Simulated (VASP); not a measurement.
## Al3Cu: single point with PBEsol

Al3Cu:

```
Al Cu
1.0
     3.86879   -0.02214   -0.00874
    -0.02214    3.92656   -0.04494
    -0.00874   -0.04494    3.93405
Al Cu
3 1
Direct
  0.01256 0.50085 0.48835
  0.46776 0.03177 0.52589
  0.51515 0.51242 0.98296
  0.01359 0.98077 0.00221
```

This cell differs from its parent crystal: atoms moved at random and the cell strained at random.

| Property | Result |
| --- | --- |
| Program | VASP 6.6.1 |
| Task | single point |
| Functional | PBEsol |
| Potentials or basis | VASP PAW PBE potentials, release 64 (Al, Cu) |
| Cutoff | 520 eV |
| k mesh | 8 × 8 × 8 |
| Occupations | gaussian, width 0.1 eV |
| Spin | no spin polarisation |
| Dipole correction | no |
| Further INCAR settings | ALGO = Fast; EDIFF = 1e-06; NBANDS = 18 |

- Pressure: 0.4 GPa
- Largest force: 1.335 eV/Å
- Band gap on the k mesh: zero (bands 10 and 11 overlap by 3.51 eV)

Forces on the atoms (eV/Å):
```
Al  -0.619  0.400 -0.084
Al   0.817 -0.783 -0.708
Al  -0.031  0.255  0.679
Cu  -0.167  0.128  0.113
```

Stress tensor (GPa, compression positive):
```
 1.32 -0.82 -0.29
-0.82  0.90  0.71
-0.29  0.71 -0.90
```

Levels at points of the mesh, in eV from the Fermi level:
| k point | band 6 | band 7 | band 8 | band 9 | band 10 | band 11 | band 12 | band 13 | band 14 | band 15 |
| --- | --- | --- | --- | --- | --- | --- | --- | --- | --- | --- |
| (0.00, 0.00, 0.00) | -3.61 | -2.53 | -2.41 | -2.19 | -0.62 | 0.36 | 0.55 | 5.96 | 6.44 | 6.53 |
| (0.50, 0.00, 0.00) | -3.58 | -3.39 | -0.15 | 0.07 | 0.39 | 0.50 | 0.83 | 1.87 | 2.31 | 3.15 |
| (0.00, 0.50, 0.00) | -3.60 | -3.41 | 0.07 | 0.15 | 0.35 | 0.52 | 0.88 | 1.88 | 2.42 | 3.29 |
| (0.50, 0.50, 0.00) | -3.84 | -3.40 | -3.33 | -3.09 | 1.25 | 2.61 | 2.85 | 3.35 | 3.55 | 3.80 |
| (0.00, 0.00, 0.50) | -3.59 | -3.43 | -0.05 | 0.18 | 0.32 | 0.53 | 0.87 | 1.98 | 2.42 | 3.31 |
| (0.50, 0.00, 0.50) | -3.84 | -3.42 | -3.32 | -3.10 | 1.20 | 2.77 | 2.95 | 3.23 | 3.62 | 3.82 |
| (0.00, 0.50, 0.50) | -3.81 | -3.43 | -3.35 | -3.08 | 1.36 | 2.91 | 3.02 | 3.53 | 3.78 | 4.11 |
| (0.50, 0.50, 0.50) | -3.92 | -3.88 | -3.41 | -3.39 | -2.45 | -1.97 | -1.94 | -1.78 | 11.62 | 11.92 |

Wall time 8.4 min on 1 thread of Intel Xeon 8259CL, on a shared host, peak memory 0.37 GiB.

Caveat: the cell differs from its parent crystal (atoms moved at random and the cell strained at random); the PAW data sets were made with another functional, which shifts forces and pressure a little.
